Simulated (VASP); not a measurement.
# AlN (P6_3/mmc) in VASP: single point with HF

Aim: the single point of AlN with HF.

All numbers are computed with VASP 6.6.1; they aren't measurements. Logs are shortened: lines on timing, memory, paths and dates and some standing lists are left out, and cuts for length are marked.

### 1 The cell of the first run

Symmetry: P6_3/mmc, No. 194, hexagonal system. The conventional cell has a = 2.833 Å, b = 2.833 Å, c = 4.841 Å, α = 90.00°, β = 90.00°, γ = 120.00°. Within 2.7 Å of Al (site symmetry -3m) lie 6 N at 2.03 Å and 2 Al at 2.42 Å. Within 2.7 Å of N (site symmetry -6m2) lie 6 Al at 2.03 Å.

### 2 Single point, HF

Contents of POSCAR:

```
AlN
1.0
    2.8328531496      0.0000000000      0.0000000000
   -1.4164265748      2.4533227928      0.0000000000
    0.0000000000      0.0000000000      4.8410108813
Al N
2 2
Direct
    0.0000000000      0.0000000000      0.0000000000
    0.0000000000      0.0000000000      0.5000000000
    0.3333333333      0.6666666667      0.2500000000
    0.6666666667      0.3333333333      0.7500000000
```

Contents of INCAR.step1:

```
SYSTEM = AlN
PREC = Accurate
ENCUT = 520
EDIFF = 1E-5
ISMEAR = 0
SIGMA = 0.01
LREAL = .FALSE.
LASPH = .TRUE.
NELM = 80
ALGO = Normal
ISIF = 2
LWAVE = .TRUE.
LCHARG = .FALSE.
NBANDS = 16
GGA = PE
KPAR = 4
```

Contents of INCAR.step2:

```
SYSTEM = AlN
PREC = Accurate
ENCUT = 520
EDIFF = 1E-6
ISMEAR = 0
SIGMA = 0.01
LREAL = .FALSE.
LASPH = .TRUE.
NELM = 80
ALGO = Normal
ISIF = 2
LWAVE = .FALSE.
LCHARG = .FALSE.
GGA = PE
LHFCALC = .TRUE.
AEXX = 1.0
ALDAC = 0.0
AGGAC = 0.0
PRECFOCK = Normal
NBANDS = 16
ISTART = 1
KPAR = 4
```

Contents of KPOINTS:

```
regular mesh
0
G
  9 9 4
  0 0 0
```

Potentials or basis: VASP PAW PBE potentials, release 64 (Al, N).

Command:

```console
cat potpaw_PBE.64/Al/POTCAR potpaw_PBE.64/N/POTCAR > POTCAR
cp INCAR.step1 INCAR
mpirun -np 4 vasp_std > vasp.out
cp INCAR.step2 INCAR
mpirun -np 4 vasp_std > vasp.out
```

OUTCAR:

```text
SYSTEM = AlN
   PREC = Accurate
   ENCUT = 520
   EDIFF = 1E-6
   ISMEAR = 0
   LREAL = .FALSE.
   LASPH = .TRUE.
   NELM = 80
   ISIF = 2
   GGA = PE
   LHFCALC = .TRUE.
   AEXX = 1.0
   PRECFOCK = Normal
   ISTART = 1

 ion  position               nearest neighbor table
   1  0.000  0.000  0.000-   3 2.03   4 2.03   4 2.03   3 2.03   4 2.03   3 2.03   2 2.42   2 2.42

   2  0.000  0.000  0.500-   3 2.03   4 2.03   4 2.03   3 2.03   4 2.03   3 2.03   1 2.42   1 2.42

   3  0.333  0.667  0.250-   1 2.03   2 2.03   1 2.03   2 2.03   1 2.03   2 2.03
   4  0.667  0.333  0.750-   1 2.03   2 2.03   1 2.03   2 2.03   1 2.03   2 2.03

  LATTYP: Found a hexagonal cell.
 ALAT       =     2.8328531496
 C/A-ratio  =     1.7088816912

  Lattice vectors:

 A1 = (   2.8328531496,   0.0000000000,   0.0000000000)
 A2 = (  -1.4164265748,   2.4533227928,   0.0000000000)
 A3 = (   0.0000000000,   0.0000000000,   4.8410108813)

Analysis of symmetry for initial positions (statically):
=====================================================================
 Subroutine PRICEL returns:
 Original cell was already a primitive cell.

 Routine SETGRP: Setting up the symmetry group for a
 hexagonal supercell.

 Subroutine GETGRP returns: Found 24 space group operations
 (whereof 12 operations were pure point group operations)
 out of a pool of 24 trial point group operations.

The static configuration has the point symmetry D_3d.
 The point group associated with its full space group is D_6h.

Analysis of symmetry for dynamics (positions and initial velocities):
=====================================================================
 Subroutine PRICEL returns:
 Original cell was already a primitive cell.

 Routine SETGRP: Setting up the symmetry group for a
 hexagonal supercell.

 Subroutine GETGRP returns: Found 24 space group operations
 (whereof 12 operations were pure point group operations)
 out of a pool of 24 trial point group operations.

The dynamic configuration has the point symmetry D_3d.
 The point group associated with its full space group is D_6h.

 Subroutine INISYM returns: Found 24 space group operations
 (whereof 12 operations are pure point group operations),
 and found     1 'primitive' translations

----------------------------------------------------------------------------------------

                                     Primitive cell

  volume of cell :      33.6446

  direct lattice vectors                    reciprocal lattice vectors
     2.832853150  0.000000000  0.000000000     0.353001002  0.203805223  0.000000000
    -1.416426575  2.453322793  0.000000000     0.000000000  0.407610447  0.000000000
     0.000000000  0.000000000  4.841010881     0.000000000  0.000000000  0.206568426

  length of vectors
     2.832853150  2.832853150  4.841010881     0.407610447  0.407610447  0.206568426

  position of ions in fractional coordinates (direct lattice)
     0.000000000  0.000000000  0.000000000
     0.000000000  0.000000000  0.500000000
     0.333333333  0.666666667  0.250000000
     0.666666667  0.333333333  0.750000000

  ion indices of the primitive-cell ions
   primitive index   ion index
                 1           1
                 2           2
                 3           3
                 4           4

----------------------------------------------------------------------------------------

 KPOINTS: regular mesh

Automatic generation of k-mesh.
 Grid dimensions read from file:
 generate k-points for:    9    9    4

 Generating k-lattice:

  Cartesian coordinates                     Fractional coordinates (reciprocal lattice)
     0.039222334  0.022645025  0.000000000     0.111111111 -0.000000000  0.000000000
     0.000000000  0.045290050  0.000000000     0.000000000  0.111111111  0.000000000
     0.000000000  0.000000000  0.051642107     0.000000000  0.000000000  0.250000000

  Length of vectors
     0.045290050  0.045290050  0.051642107

  Shift w.r.t. Gamma in fractional coordinates (k-lattice)
     0.000000000  0.000000000  0.000000000

 Subroutine IBZKPT returns following result:
 ===========================================

 Found     36 irreducible k-points:

 Following reciprocal coordinates:
            Coordinates               Weight
  0.000000  0.000000  0.000000      1.000000
  0.111111  0.000000  0.000000      6.000000
  0.222222  0.000000  0.000000      6.000000
  0.333333  0.000000  0.000000      6.000000
  0.444444  0.000000  0.000000      6.000000
  0.111111  0.111111  0.000000      6.000000
[... 16 lines left out ...]
  0.333333  0.222222  0.250000     24.000000
  0.333333  0.333333  0.250000      4.000000
 [... further k-points ...]
   k-points           NKPTS =     36   k-points in BZ     NKDIM =    324   number of bands    NBANDS=     16
   number of dos      NEDOS =    301   number of ions     NIONS =      4
   total plane-waves  NPLWV =  20736
   dimension x,y,z NGX =    24 NGY =   24 NGZ =   36
   dimension x,y,z NGXF=    48 NGYF=   48 NGZF=   72
   ions per type =               2   2
   NGX,Y,Z   is equivalent  to a cutoff of  14.08, 14.08, 12.36 a.u.
   NGXF,Y,Z  is equivalent  to a cutoff of  28.17, 28.17, 24.73 a.u.
 SYSTEM =  AlN
   PREC   = accura    normal or accurate (medium, high low for compatibility)
   ISTART =      1    job   : 0-new  1-cont  2-samecut
   ICHARG =      0    charge: 1-file 2-atom 10-const
   ISPIN  =      1    spin polarized calculation?
   LNONCOLLINEAR =      F non collinear calculations
   LSORBIT =      F    spin-orbit coupling
   LASPH  =      T    aspherical Exc in radial PAW
   ENCUT  =  520.0 eV  38.22 Ry    6.18 a.u.   5.27  5.27  9.00*2*pi/ulx,y,z
   NELM   =     80;   NELMIN=  2; NELMDL=  0     # of ELM steps
   EDIFF  = 0.1E-05   stopping-criterion for ELM
   LREAL  =      F    real-space projection
   EDIFFG = 0.1E-04   stopping-criterion for IOM
   NSW    =      0    number of steps for IOM
   IBRION =     -1    ionic relax: 0-MD 1-quasi-New 2-CG
   NFREE  =      0    steps in history (QN), initial steepest desc. (CG)
   ISIF   =      2    stress and relaxation
   ISYM   =      3    0-nonsym 1-usesym 2-fastsym
   POTIM  = 0.5000    time-step for ionic-motion
   TEBEG  =    0.0;   TEEND  =   0.0 temperature during run
   PSTRESS=    0.0 pullay stress
   NELECT =      16.0000    total number of electrons
   NUPDOWN=      -1.0000    fix difference up-down
   EMIN   =  10.00;   EMAX   =-10.00  energy-range for DOS
   EFERMI =   0.00;   METHOD = LEGACY
   ISMEAR =     0;   SIGMA  =   0.01  broadening in eV -4-tet -1-fermi 0-gaus
   EFERMI_NEDOS =   21; number of points for ismear=-14 and -15
   IALGO  =     38    algorithm
   IMIX   =      1    mixing-type and parameters
     AMIX     =   0.40;   BMIX     =  1.00
     AMIX_MAG =   1.60;   BMIX_MAG =  1.00
  volume/ion in A,a.u.               =       8.41        56.76
  Fermi-wavevector in a.u.,A,eV,Ry     =   1.277840  2.414768 22.216622  1.632876
  Thomas-Fermi vector in A             =   2.410417
   LORBIT       =      0    0 simple, 1 ext, 2 COOP (PROOUT), +10 PAW based schemes
   GGA     = PE    functional components
   LHFCALC =     T    Hartree Fock is set to
   PRECFOCK=normal    Normal, Fast or Accurate (Low or Medium for compatibility)
   ENCUT4O =  -1.0   cutoff for four orbital integrals eV
   NKREDX  =     1    reduce k-point grid by
   NKREDY  =     1    reduce k-point grid by
   NKREDZ  =     1    reduce k-point grid by
   AEXX    =    1.0000 exact exchange contribution
   HFSCREEN=    0.0000 screening length (either q_TF or 0.3 A-1)
   HFSCREENC=   0.0000 screening length for correlation (either q_TF or 0.3 A-1)
   ENCUTFOCK=  -1.0 apply spherical cutoff to Coloumb kernel
   IVDW    =     0    specifies the selected vdW correction
   LEPSILON=     F    determine dielectric tensor
   LRPA    =     F    only Hartree local field effects (RPA)
 non-spin polarized calculation
 Gauss-broadening in eV      SIGMA  =   0.01
  energy-cutoff  :      520.00
  volume of cell :       33.64
 maximum number of plane-waves:       924
 NGX is ok and might be reduce to    24

 number of electron      15.9999999 magnetization

 Free energy of the ion-electron system (eV)
  ---------------------------------------------------
  ext. energy  EPLUGINS =         0.00000000
  ---------------------------------------------------
  free energy    TOTEN  =       -52.23335424 eV

  energy without entropy =      -52.23335424  energy(sigma->0) =      -52.23335424

 E-fermi :   6.0366     XC(G=0):   0.0000

 val. band max:        5.9458806180   @ k =   0.0000   0.0000   0.0000
 cond. band min:      16.0940918282   @ k =   0.3333   0.3333   0.0000
 fundamental gap:     10.1482112102
 Fermi energy:         6.0366135736

 k-point     1 :       0.0000    0.0000    0.0000
  band No.  band energies     occupation
      1     -18.1884      2.00000
      2     -14.3337      2.00000
      3      -5.6160      2.00000
      4       4.8762      2.00000
      5       4.8762      2.00000
      6       5.4551      2.00000
[... 8 lines left out ...]
     15      28.8461      0.00000
     16      29.9954      0.00000

 k-point     2 :       0.1111    0.0000    0.0000
  band No.  band energies     occupation
      1     -17.8868      2.00000
      2     -14.1429      2.00000
      3      -5.2511      2.00000
      4       3.5412      2.00000
      5       4.5153      2.00000
      6       4.6788      2.00000
[... 8 lines left out ...]
     15      29.0136      0.00000
     16      29.5638      0.00000

 k-point     3 :       0.2222    0.0000    0.0000
  band No.  band energies     occupation
      1     -17.0134      2.00000
      2     -13.6361      2.00000
      3      -4.1876      2.00000
      4       0.5893      2.00000
      5       2.2136      2.00000
      6       3.7611      2.00000
[... 8 lines left out ...]
     15      28.1798      0.00000
     16      28.7087      0.00000
[... 362 lines left out ...]
 k-point    23 :       0.3333    0.2222    0.2500
  band No.  band energies     occupation
      1     -13.5969      2.00000
      2     -12.8964      2.00000
      3      -3.7505      2.00000
      4      -2.2819      2.00000
      5      -0.4624      2.00000
      6       0.8142      2.00000
[... 8 lines left out ...]
     15      27.3952      0.00000
     16      29.8017      0.00000

 k-point    24 :       0.3333    0.3333    0.2500
  band No.  band energies     occupation
      1     -12.9837      2.00000
      2     -12.9837      2.00000
      3      -3.6838      2.00000
      4      -1.3578      2.00000
      5      -1.3578      2.00000
      6      -0.8652      2.00000
[... 8 lines left out ...]
     15      28.7990      0.00000
     16      29.0194      0.00000

 [... further k-points ...]

------------------------ aborting loop because EDIFF is reached ----------------------------------------

  FORCE on cell =-STRESS in cart. coord.  units (eV):
  Direction    XX          YY          ZZ          XY          YZ          ZX
  --------------------------------------------------------------------------------------
  -------------------------------------------------------------------------------------
  Total       -0.5193787     -0.5193787     -1.2723960      0.0000000      0.0000000     -0.0000000
  in kB      -24.7331764    -24.7331764    -60.5923862      0.0000000      0.0000000     -0.0000000
  external PRESSURE =     -36.6862464 kB  Pullay stress =       0.0000000 kB

 VOLUME and BASIS-vectors are now :
 -----------------------------------------------------------------------------
  energy-cutoff  :      520.00
  volume of cell :       33.64
      direct lattice vectors                 reciprocal lattice vectors
     2.832853150  0.000000000  0.000000000     0.353001002  0.203805223  0.000000000
    -1.416426575  2.453322793  0.000000000     0.000000000  0.407610447  0.000000000
     0.000000000  0.000000000  4.841010881     0.000000000  0.000000000  0.206568426

 POSITION                                       TOTAL-FORCE (eV/Angst)
 -----------------------------------------------------------------------------------
      0.00000      0.00000      0.00000        -0.000000      0.000000      0.000000
      0.00000      0.00000      2.42051         0.000000      0.000000      0.000000
     -0.00000      1.63555      1.21025        -0.000000     -0.000000     -0.000000
      1.41643      0.81777      3.63076         0.000000      0.000000     -0.000000
 -----------------------------------------------------------------------------------
    total drift:                               -0.000000     -0.000000      0.000000

  FREE ENERGIE OF THE ION-ELECTRON SYSTEM (eV)
  ---------------------------------------------------
  free  energy   TOTEN  =       -52.2333542449 eV

  energy  without entropy=      -52.2333542449  energy(sigma->0) =      -52.23335424
```

Wall time 45 min (4 MPI ranks of Oxide Virtual Turin-like, shared host); peak memory 0.15 GiB.

What came out:

* Free energy: -52.2334 eV
* Pressure: -3.7 GPa
* Band gap on the k mesh: 10.15 eV (least direct gap 11.89 eV)

Stress tensor (GPa, compression positive):
```
-2.47  0.00  0.00
 0.00 -2.47  0.00
 0.00  0.00 -6.06
```

Levels at points of the mesh, in eV from the valence-band top:
```
           k point  band 4  band 5  band 6  band 7  band 8  band 9  band 10  band 11  band 12  band 13
(0.00, 0.00, 0.00)   -1.07   -1.07   -0.49    0.00    0.00   11.89    16.01    16.08    18.79    19.99
(0.00, 0.00, 0.50)   -6.47   -0.55   -0.55   -0.55   -0.55   14.28    14.28    18.12    18.12    22.23
```

Caveat: the cell stands under tension; the PAW data sets were made with another functional, which shifts forces and pressure a little. A k mesh can miss the band edges.
